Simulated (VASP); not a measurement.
Set up this calculation in VASP 6.6.1, as the native input.

- Task: single point
- Functional: PBE
- Potentials or basis: VASP PAW PBE potentials, release 64 (Pb_d)
- Cutoff: 500 eV
- k mesh: 6 × 6 × 6
- Occupations: gaussian, width 0.1 eV
- Spin: no spin polarisation
- Dipole correction: no
- Further INCAR settings: ALGO = Normal; EDIFF = 1e-06; NBANDS = 13

The structure of Pb lies in POSCAR:

```
Pb
1.0
    3.5689889626      0.0000000000      0.0000000000
    0.0000000000      3.5689889626      0.0000000000
    0.0000000000      0.0000000000      3.5689889626
Pb
1
Direct
    0.0000000000      0.0000000000      0.0000000000
```

The input as run:

INCAR

```
SYSTEM = Pb
  PREC = Accurate
  ENCUT = 500
  EDIFF = 1E-6
  ISMEAR = 0
  SIGMA = 0.1
  LREAL = .False.
  LASPH = .True.
  NELM = 120
  ALGO = Normal
  ISIF = 2
  LWAVE = .False.
  LCHARG = .True.
  GGA = PE
  LELF = .True.
  LVHAR = .True.
  NBANDS = 13
  GGA_COMPAT = .False.
```

KPOINTS

```
regular mesh
0
Gamma
  6 6 6
  0 0 0
```

Potentials or basis: VASP PAW PBE potentials, release 64 (Pb_d).

The run is started by

```sh
$ cat potpaw_PBE.64/Pb_d/POTCAR > POTCAR
$ mpirun -np 1 vasp_std > vasp.out
```

Results of the run:

```
Pressure               : -4.9 GPa
Band gap on the k mesh : zero (band 7 reaches 7.16 eV, above the bottom of band 8 at 2.14 eV)
```

Caveat: spin-orbit coupling is left out, which moves the levels of the heavy elements.

Wall time 12 s on 1 thread of AMD EPYC 7R43 64-Core Processor (Zen 3) (shared host), peak memory 0.12 GiB.
